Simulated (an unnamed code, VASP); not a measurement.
## Two plane-wave programs on CuO

The input INCAR:

```
PREC = Accurate ; ENCUT = 820
EDIFF = 1E-6 ; ISMEAR = -1
SIGMA = 0.05 ; LREAL = F
LASPH = T ; NELM = 200
ALGO = Normal ; ISIF = 2
LWAVE = F ; LCHARG = T
LMAXMIX = 4 ; LDAU = T
LDAUTYPE = 2 ; LDAUL = 2 -1
LDAUU = 4.5 0 ; LDAUJ = 0 0
LDAUPRINT = 1 ; GGA = PS
LELF = T ; LVHAR = T
NBANDS = 33 ; GGA_COMPAT = F
```

The input KPOINTS:

```
regular mesh
0
Gamma
  8 8 6
```

File POSCAR:

```
CuO
1.0
    3.1754955000      0.0000000000      0.0000000000
    0.0000000000      3.1754955000      0.0000000000
    0.0000000000      0.0000000000      4.6495318700
Cu O
2 2
Direct
    0.0000000000      0.0000000000      0.0000000000
    0.5000000000      0.5000000000      0.0000000000
    0.5000000000      0.0000000000      0.2670000000
    0.0000000000      0.5000000000      0.7330000000
```

File input.yaml:

```yaml
crystal:
  lattice:
    - [3.1754955, 0.0, 0.0]
    - [0.0, 3.1754955, 0.0]
    - [0.0, 0.0, 4.64953187]
  atoms:
    - { symbol: Cu, position: [0.0, 0.0, 0.0] }
    - { symbol: Cu, position: [0.5, 0.5, 0.0] }
    - { symbol: O, position: [0.5, 0.0, 0.267] }
    - { symbol: O, position: [0.0, 0.5, 0.733] }
hamiltonian:
  xc: pbesol
  pseudopotentials: { kind: paw }
  hubbard: { sites: [{ species: Cu, l: d, u_eff: 4.5 }] }
kpoints:
  mp_grid: { grid: [8, 8, 6] }
  band_path:
    path:
      - [[0.0, 0.0, 0.0], [0.0, 0.5, 0.0], [0.5, 0.5, 0.0], [0.0, 0.0, 0.0], [0.0, 0.0, 0.5], [0.0, 0.5, 0.5], [0.5, 0.5, 0.5], [0.0, 0.0, 0.5]]
      - [[0.0, 0.5, 0.0], [0.0, 0.5, 0.5]]
      - [[0.5, 0.5, 0.0], [0.5, 0.5, 0.5]]
    npoints: 14
scf:
  occupations: { method: fermi_dirac, width: 0.05 }
  n_extra_bands: 10
output:
  forces: true
  stress: true
  eigenvalues: true
  fatbands: false
```

Alike in both runs: functional PBEsol; k mesh 8 × 8 × 6; occupations fermi-dirac, width 0.05 eV; no spin polarisation; Hubbard terms Cu d U = 4.5 eV.

|  | VASP | unnamed code |
| --- | --- | --- |
| version | VASP 6.6.1 | unnamed code |
| potentials or method | VASP PAW PBE potentials, release 64 (Cu_sv_GW, O) | unnamed-code PAW |
| plane-wave cutoff (eV) | 820 | 420 |
| valence electrons in the cell | 50 | 50 |
| task | single point | band structure |

VASP gave:

```
gap on the k mesh at the Fermi level (eV)                     : none
pressure (GPa)                                                : 7.2
traceless stress, the component that is largest in VASP (GPa) : -22.25
rms of the force components (eV/Å)                            : 0.567
```

Question: What did the unnamed code give for the same quantities?

Answer: gap on the k mesh at the Fermi level (eV): none; pressure (GPa): 11.7; traceless stress, the component that is largest in VASP (GPa): -21.24; rms of the force components (eV/Å): 0.337.

VASP's potentials were made for PBE, not for PBEsol. The programs project onto different local orbitals, so the same U acts differently, and such runs can settle in different states. Atom by atom the forces differ by 0.230 eV/Å (rms over components). A gap of «none» marks a metal or a gap that the smearing closes.

How long it took:

|  | VASP | unnamed code |
| --- | --- | --- |
| wall time | not given | 7.9 s |
| run on | 1 core | 2 threads |
| processor | Intel Xeon Platinum 8259CL (Skylake/Cascade Lake) | Arm Neoverse V1 |
| launch command | `mpirun -np 1 vasp_std > vasp.out` | `dft run input.yaml --threads 2 --pin off --max-ram 5632MiB --backend cpu --events-out ev --progress --plain --runs-dir out` |

Each time is that of a single run on a shared host, so it is rough. A run may also have computed things that aren't shown. The unnamed code was a development build.
